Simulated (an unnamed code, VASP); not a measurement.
La2MoF in VASP and in the unnamed code

```xyz
8
Lattice="3.5328 0.0000 0.0000 -0.1423 3.5561 0.0000 -0.6542 -0.3153 15.2158" Properties=species:S:1:pos:R:3 pbc="T T T"
La    0.4189    2.4405    1.9619
La    2.2958    0.5797    9.5496
La    0.3864    2.4413    5.6490
La    1.6144    0.2447   13.2846
Mo    2.2727    0.5091    3.8169
Mo   -0.1303    2.1261   11.4423
F     0.4871    0.6788    7.5453
F     0.5368    0.5445    0.0054
```

Change from the starting cell: the structure that the rattled cell fell into.

Alike in both runs: task single point; functional PBE; k mesh 6 × 6 × 1; occupations gaussian, width 0.1 eV; no spin polarisation.

|  | VASP | unnamed code |
| --- | --- | --- |
| version | VASP 6.6.1 | unnamed code |
| potentials or method | VASP PAW PBE potentials, release 64 (La, Mo_sv, F) | scalar-relativistic, plane waves, PAW |
| plane-wave cutoff (eV) | 600 | 420 |
| valence electrons in the cell | 86 | 86 |

```tsv
	VASP	unnamed code	unnamed code less VASP
gap on the k mesh at the Fermi level (eV)	none	none	-
pressure (GPa)	0.4	0.5	+0.08
traceless stress, the component that is largest in VASP (GPa)	0.35	0.34	-0.015
rms of the force components (eV/Å)	0.106	0.106	+0.0001
```

Atom by atom the forces differ by 0.006 eV/Å (rms over components). A gap of «none» marks a metal or a gap that the smearing closes. The functional is the same, so the differences come from potentials, cutoffs and numerics.

The k mesh is coarse, so the values compare programs but aren't converged. Neither program's run includes spin-orbit coupling.

Time and hardware:

- unnamed code: 24 s of wall time on 1 thread of an Arm Neoverse V1, started by `dft run input.yaml --threads 1 --pin off --max-ram 2560MiB --backend cpu --events-out ev --progress --plain --runs-dir out`.

Each run was timed once on a shared host, so it is rough. A time includes anything else that the run computed. The unnamed code was a development build. These times show the scale of the cost.
